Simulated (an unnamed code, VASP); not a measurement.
One calculation of Au, two programs

File INCAR:

```
SYSTEM = Au
PREC     = Accurate       ! precision mode
ENCUT    = 520            ! plane-wave cutoff, eV
EDIFF    = 1E-6           ! SCF threshold, eV
ISMEAR   = 0              ! smearing method
SIGMA    = 0.15           ! smearing width, eV
LREAL    = .False.        ! projectors in reciprocal space
LASPH    = .True.         ! aspherical terms in the spheres
NELM     = 80             ! most SCF steps
ALGO     = Fast           ! electronic algorithm
ISIF     = 2              ! what is computed and relaxed
LWAVE    = .False.        ! write WAVECAR
LCHARG   = .False.        ! write CHGCAR
GGA      = CA             ! functional
NBANDS   = 12             ! bands
```

File KPOINTS:

```
regular mesh
0
Gamma
  22 22 22
  0 0 0
```

POSCAR

```
Au
1.0
    0.0000000000      1.9248891971      2.3098670365
    1.9248891971      0.0000000000      2.3098670365
    1.9248891971      1.9248891971      0.0000000000
Au
1
Direct
    0.0000000000      0.0000000000      0.0000000000
```

Input for the unnamed code:

```yaml
crystal:
  lattice:
    - [0.0, 1.9248891971, 2.3098670365]
    - [1.9248891971, 0.0, 2.3098670365]
    - [1.9248891971, 1.9248891971, 0.0]
  atoms:
    - { symbol: Au, position: [0.0, 0.0, 0.0] }
basis:
  ecutwfc: 420
kpoints:
  mp_grid: { grid: [22, 22, 22] }
hamiltonian:
  xc: lda
scf:
  occupations: { method: gaussian, width: 0.15 }
output:
  forces: true
  stress: true
  eigenvalues: true
```

Alike in both runs: task single point; functional LDA; k mesh 22 × 22 × 22; occupations gaussian, width 0.15 eV; no spin polarisation.

```csv
,VASP,unnamed code
version,VASP 6.6.1,unnamed code
potentials or method,"VASP PAW LDA potentials, release 64 (Au)","scalar-relativistic, plane waves, PAW"
plane-wave cutoff (eV),520,420
valence electrons in the cell,11,19
```

|  | VASP | unnamed code | unnamed code less VASP |
| --- | --- | --- | --- |
| gap on the k mesh at the Fermi level (eV) | none | none | - |
| pressure (GPa) | -2.5 | -3.0 | -0.47 |
| traceless stress, the component that is largest in VASP (GPa) | -7.39 | -7.19 | +0.204 |

LDA's correlation is that of Perdew and Zunger in VASP and of Perdew and Wang (1992) in the unnamed code. A gap of «none» marks a metal or a gap that the smearing closes. VASP's potentials hold 11 valence electrons a cell and the unnamed code's 19, so a difference there can come from the potentials and not from the codes.

Spin-orbit coupling is off throughout.
